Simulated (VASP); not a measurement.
# MgSe (lda) (F-43m) in VASP: a series of runs

Runs on MgSe (lda). Level: LDA. Tasks: single point.

Program: VASP 6.6.1. These are calculated values, not measurements. Logs are shortened: lines on timing, memory, paths and dates and some standing lists are left out, and cuts for length are marked.

## 1. The cell of the first run

The structure is cubic, space group F-43m (No. 216). The conventional cell has a = 5.910 Å, b = 5.910 Å, c = 5.910 Å, α = 90.00°, β = 90.00°, γ = 90.00°. Mg (site symmetry -43m) has 4 Se at 2.56 Å within 3.4 Å. Se (site symmetry -43m) has 4 Mg at 2.56 Å within 3.4 Å.

## 2. Single point, LDA

File INCAR:

```
SYSTEM = MgSe
PREC = Accurate ; ENCUT = 600
EDIFF = 1E-6 ; ISMEAR = 0
SIGMA = 0.1 ; LREAL = .FALSE.
LASPH = .TRUE. ; NELM = 120
ALGO = Normal ; ISIF = 2
LWAVE = .FALSE. ; LCHARG = .FALSE.
NBANDS = 11 ; GGA_COMPAT = .FALSE.
```

File KPOINTS:

```
Automatic mesh
0
G
  6 6 6
  0 0 0
```

File POSCAR:

```
MgSe
1.0
    0.0000000000      2.9550000000      2.9550000000
    2.9550000000      0.0000000000      2.9550000000
    2.9550000000      2.9550000000      0.0000000000
Mg Se
1 1
Direct
    0.0000000000      0.0000000000      0.0000000000
    0.2500000000      0.2500000000      0.2500000000
```

Potentials or basis: VASP PAW LDA potentials, release 64 (Mg, Se).

Started as:

```
cat potpaw_LDA.64/Mg/POTCAR potpaw_LDA.64/Se/POTCAR > POTCAR
mpirun -np 1 vasp_std > vasp.out
```

OUTCAR:

```text
SYSTEM = MgSe
   PREC = Accurate
   ENCUT = 600
   EDIFF = 1E-6
   ISMEAR = 0
   LREAL = .FALSE.
   LASPH = .TRUE.
   NELM = 120
   ISIF = 2

 ion  position               nearest neighbor table
   1  0.000  0.000  0.000-   2 2.56   2 2.56   2 2.56   2 2.56
   2  0.250  0.250  0.250-   1 2.56   1 2.56   1 2.56   1 2.56

  LATTYP: Found a face centered cubic cell.
 ALAT       =     5.9100000000

  Lattice vectors:

 A1 = (   0.0000000000,   2.9550000000,   2.9550000000)
 A2 = (   2.9550000000,   0.0000000000,   2.9550000000)
 A3 = (   2.9550000000,   2.9550000000,   0.0000000000)

Analysis of symmetry for initial positions (statically):
=====================================================================
 Subroutine PRICEL returns:
 Original cell was already a primitive cell.

 Routine SETGRP: Setting up the symmetry group for a
 face centered cubic supercell.

 Subroutine GETGRP returns: Found 24 space group operations
 (whereof 24 operations were pure point group operations)
 out of a pool of 48 trial point group operations.

The static configuration has the point symmetry T_d .

Analysis of symmetry for dynamics (positions and initial velocities):
=====================================================================
 Subroutine PRICEL returns:
 Original cell was already a primitive cell.

 Routine SETGRP: Setting up the symmetry group for a
 face centered cubic supercell.

 Subroutine GETGRP returns: Found 24 space group operations
 (whereof 24 operations were pure point group operations)
 out of a pool of 48 trial point group operations.

The dynamic configuration has the point symmetry T_d .

 Subroutine INISYM returns: Found 24 space group operations
 (whereof 24 operations are pure point group operations),
 and found     1 'primitive' translations

----------------------------------------------------------------------------------------

                                     Primitive cell

  volume of cell :      51.6063

  direct lattice vectors                    reciprocal lattice vectors
     0.000000000  2.955000000  2.955000000    -0.169204738  0.169204738  0.169204738
     2.955000000  0.000000000  2.955000000     0.169204738 -0.169204738  0.169204738
     2.955000000  2.955000000  0.000000000     0.169204738  0.169204738 -0.169204738

  length of vectors
     4.179001077  4.179001077  4.179001077     0.293071203  0.293071203  0.293071203

  position of ions in fractional coordinates (direct lattice)
     0.000000000  0.000000000  0.000000000
     0.250000000  0.250000000  0.250000000

  ion indices of the primitive-cell ions
   primitive index   ion index
                 1           1
[... 75 lines left out ...]
   NELECT =       8.0000    total number of electrons
   NUPDOWN=      -1.0000    fix difference up-down
   EMIN   =  10.00;   EMAX   =-10.00  energy-range for DOS
   EFERMI =   0.00;   METHOD = LEGACY
   ISMEAR =     0;   SIGMA  =   0.10  broadening in eV -4-tet -1-fermi 0-gaus
   EFERMI_NEDOS =   21; number of points for ismear=-14 and -15
   IALGO  =     38    algorithm
   IMIX   =      4    mixing-type and parameters
     AMIX     =   0.40;   BMIX     =  1.00
     AMIX_MAG =   1.60;   BMIX_MAG =  1.00
  volume/ion in A,a.u.               =      25.80       174.13
  Fermi-wavevector in a.u.,A,eV,Ry     =   0.879436  1.661892 10.522839  0.773407
  Thomas-Fermi vector in A             =   1.999659
   LORBIT       =      0    0 simple, 1 ext, 2 COOP (PROOUT), +10 PAW based schemes
   GGA     = CA    functional components
   LHFCALC =     F    Hartree Fock is set to
   AEXX    =    0.0000 exact exchange contribution
   IVDW    =     0    specifies the selected vdW correction
   LEPSILON=     F    determine dielectric tensor
   LRPA    =     F    only Hartree local field effects (RPA)
 non-spin polarized calculation
 Gauss-broadening in eV      SIGMA  =   0.10
  energy-cutoff  :      600.00
  volume of cell :       51.61
 maximum number of plane-waves:      1759
 NGX is ok and might be reduce to    36
   NGX = 17   NGY = 17   NGZ = 17

 number of electron       8.0000000 magnetization

 Free energy of the ion-electron system (eV)
  ---------------------------------------------------
  ext. energy  EPLUGINS =         0.00000000
  ---------------------------------------------------
  free energy    TOTEN  =        -8.46547465 eV

  energy without entropy =       -8.46547465  energy(sigma->0) =       -8.46547465

 E-fermi :   1.1111     XC(G=0):  -8.5860

 val. band max:        0.6839628897   @ k =   0.0000   0.0000   0.0000
 cond. band min:       3.1631943669   @ k =   0.0000   0.0000   0.0000
 fundamental gap:      2.4792314771
 Fermi energy:         1.1111417706

 k-point     1 :       0.0000    0.0000    0.0000
  band No.  band energies     occupation
      1     -11.0192      2.00000
      2       0.6840      2.00000
      3       0.6840      2.00000
      4       0.6840      2.00000
      5       3.1632      0.00000
      6       7.7142      0.00000
      7       7.7142      0.00000
      8       7.7142      0.00000
      9      10.9689      0.00000
     10      10.9689      0.00000
     11      12.1818      0.00000
[... 197 lines left out ...]
 k-point    16 :      -0.3333    0.5000    0.1667
  band No.  band energies     occupation
      1     -10.2386      2.00000
      2      -2.0643      2.00000
      3      -1.0184      2.00000
      4      -0.7102      2.00000
      5       5.1050      0.00000
      6       6.7126      0.00000
      7       9.0522      0.00000
      8       9.4811      0.00000
      9      12.0411      0.00000
     10      13.5653      0.00000
     11      14.2487      0.00000

------------------------ aborting loop because EDIFF is reached ----------------------------------------

  FORCE on cell =-STRESS in cart. coord.  units (eV):
  Direction    XX          YY          ZZ          XY          YZ          ZX
  --------------------------------------------------------------------------------------
  -------------------------------------------------------------------------------------
  Total       -0.3540142     -0.3540142     -0.3540142      0.0000000      0.0000000      0.0000000
  in kB      -10.9907878    -10.9907878    -10.9907878      0.0000000      0.0000000      0.0000000
  external PRESSURE =     -10.9907878 kB  Pullay stress =       0.0000000 kB

 VOLUME and BASIS-vectors are now :
 -----------------------------------------------------------------------------
  energy-cutoff  :      600.00
  volume of cell :       51.61
      direct lattice vectors                 reciprocal lattice vectors
     0.000000000  2.955000000  2.955000000    -0.169204738  0.169204738  0.169204738
     2.955000000  0.000000000  2.955000000     0.169204738 -0.169204738  0.169204738
     2.955000000  2.955000000  0.000000000     0.169204738  0.169204738 -0.169204738

 POSITION                                       TOTAL-FORCE (eV/Angst)
 -----------------------------------------------------------------------------------
      0.00000      0.00000      0.00000        -0.000000     -0.000000     -0.000000
      1.47750      1.47750      1.47750         0.000000      0.000000      0.000000
 -----------------------------------------------------------------------------------
    total drift:                                0.000000      0.000000      0.000000

  FREE ENERGIE OF THE ION-ELECTRON SYSTEM (eV)
  ---------------------------------------------------
  free  energy   TOTEN  =        -8.4654746508 eV

  energy  without entropy=       -8.4654746508  energy(sigma->0) =       -8.46547465
```

OSZICAR:

```text
N       E                     dE             d eps       ncg     rms          rms(c)
DAV:   1     0.277915719839E+02    0.27792E+02   -0.35151E+03   352   0.636E+02
DAV:   2    -0.661267446657E+01   -0.34404E+02   -0.32190E+02   399   0.975E+01
DAV:   3    -0.885744734804E+01   -0.22448E+01   -0.22422E+01   429   0.282E+01
DAV:   4    -0.887296893835E+01   -0.15522E-01   -0.15521E-01   411   0.273E+00
DAV:   5    -0.887307939364E+01   -0.11046E-03   -0.11045E-03   424   0.229E-01    0.305E+00
DAV:   6    -0.851867712687E+01    0.35440E+00   -0.73319E-01   376   0.296E+00    0.181E+00
DAV:   7    -0.846825401607E+01    0.50423E-01   -0.23553E-01   418   0.176E+00    0.996E-01
DAV:   8    -0.846582291991E+01    0.24311E-02   -0.10175E-02   376   0.485E-01    0.354E-01
DAV:   9    -0.846548002361E+01    0.34290E-03   -0.72059E-04   418   0.113E-01    0.172E-01
DAV:  10    -0.846547381470E+01    0.62089E-05   -0.18169E-04   388   0.561E-02    0.123E-02
DAV:  11    -0.846547482848E+01   -0.10138E-05   -0.27122E-06   426   0.883E-03    0.191E-02
DAV:  12    -0.846547465076E+01    0.17772E-06   -0.11078E-06   339   0.429E-03
   1 F= -.84654747E+01 E0= -.84654747E+01  d E =-.931333E-11
```

stdout:

```text
POSCAR found type information on POSCAR MgSe
 POSCAR found :  2 types and       2 ions
 scaLAPACK will be used
 LDA part: xc-table for (Slater(with rela. corr.)+CA(PZ))
 , standard interpolation
 POSCAR, INCAR and KPOINTS ok, starting setup
 FFT: planning ... GRIDC
 FFT: planning ... GRID_SOFT
 FFT: planning ... GRID
 WAVECAR not read
 entering main loop
```

Run time: 6 s. Hardware: 1 thread of Intel Xeon Platinum 8488C (Sapphire Rapids), shared host; peak memory 0.17 GiB.

Results:

```
Free energy            : -8.4655 eV
Pressure               : -1.1 GPa
Band gap on the k mesh : 2.48 eV, direct
```

Expect the measured gap to be larger: semilocal functionals such as LDA lack the derivative discontinuity.

## 3. Single point, LDA

This run uses another cell than the first one, of 25.30 Å³/atom, 0.981 times its volume.

File INCAR:

```
SYSTEM = MgSe
ALGO = Normal
EDIFF = 1E-6
ENCUT = 600
GGA = CA
GGA_COMPAT = .False.
ISIF = 2
ISMEAR = 0
LASPH = .True.
LCHARG = .True.
LELF = .True.
LREAL = .False.
LVHAR = .True.
LWAVE = .False.
NBANDS = 11
NELM = 120
PREC = Accurate
SIGMA = 0.02
```

File KPOINTS:

```
k-points
0
Gamma
  8 8 8
  0 0 0
```

File POSCAR:

```
MgSe
1.0
    0.0000000000      2.9357424673      2.9357424673
    2.9357424673      0.0000000000      2.9357424673
    2.9357424673      2.9357424673      0.0000000000
Mg Se
1 1
Direct
    0.0000000000      0.0000000000      0.0000000000
    0.2500000000      0.2500000000      0.2500000000
```

Potentials or basis: VASP PAW LDA potentials, release 64 (Mg, Se).

Started as:

```
cat potpaw_LDA.64/Mg/POTCAR potpaw_LDA.64/Se/POTCAR > POTCAR
mpirun -np 1 vasp_std > vasp.out
```

It took 9.7 s on 1 thread of Intel Xeon Platinum 8488C (Sapphire Rapids), shared host; peak memory 0.17 GiB.

It converged, with:

```
Free energy            : -8.4706 eV
Pressure               : -0.2 GPa
Band gap on the k mesh : 2.57 eV, direct
```

Levels at points of the mesh, in eV from the valence-band top:
```csv
k point,band 1,band 2,band 3,band 4,band 5,band 6,band 7,band 8
"(0.00, 0.00, 0.00)",-11.77,0.00,0.00,0.00,2.57,7.08,7.08,7.08
"(0.50, 0.00, 0.00)",-11.16,-3.40,-0.39,-0.39,4.15,6.86,6.86,8.13
"(0.50, 0.50, 0.00)",-10.96,-3.10,-1.18,-1.18,3.23,4.78,10.83,11.33
```

As with any semilocal functional, this LDA gap is likely too small.

## 4. Single point, LDA

This run uses another cell than the first one, of 25.30 Å³/atom, 0.981 times its volume.

File INCAR:

```
SYSTEM = MgSe
PREC = Accurate
ENCUT = 600
EDIFF = 1E-6
ISMEAR = 0
SIGMA = 0.02
LREAL = .False.
LASPH = .True.
NELM = 120
ALGO = Normal
ISIF = 2
LWAVE = .False.
LCHARG = .False.
NBANDS = 11
GGA_COMPAT = .False.
```

File KPOINTS:

```
Automatic mesh
0
Gamma
  8 8 8
  0 0 0
```

POSCAR is that of step 3.

Started as:

```
cat potpaw_LDA.64/Mg/POTCAR potpaw_LDA.64/Se/POTCAR > POTCAR
mpirun -np 1 vasp_std > vasp.out
```

Run time: 8.4 s. Hardware: 1 thread of Intel Xeon Platinum 8488C (Sapphire Rapids), shared host; peak memory 0.17 GiB.

The run converged. Its results:

```yaml
Free_energy: -8.4706 eV
Pressure: -0.2 GPa
Band_gap_on_the_k_mesh: 2.57 eV, direct
```

Levels at points of the mesh, in eV from the valence-band top:
| k point | band 2 | band 3 | band 4 | band 5 | band 6 | band 7 |
| --- | --- | --- | --- | --- | --- | --- |
| (0.00, 0.00, 0.00) | 0.00 | 0.00 | 0.00 | 2.57 | 7.08 | 7.08 |
| (0.50, 0.00, 0.00) | -3.40 | -0.39 | -0.39 | 4.15 | 6.86 | 6.86 |
| (0.50, 0.50, 0.00) | -3.10 | -1.18 | -1.18 | 3.23 | 4.78 | 10.83 |
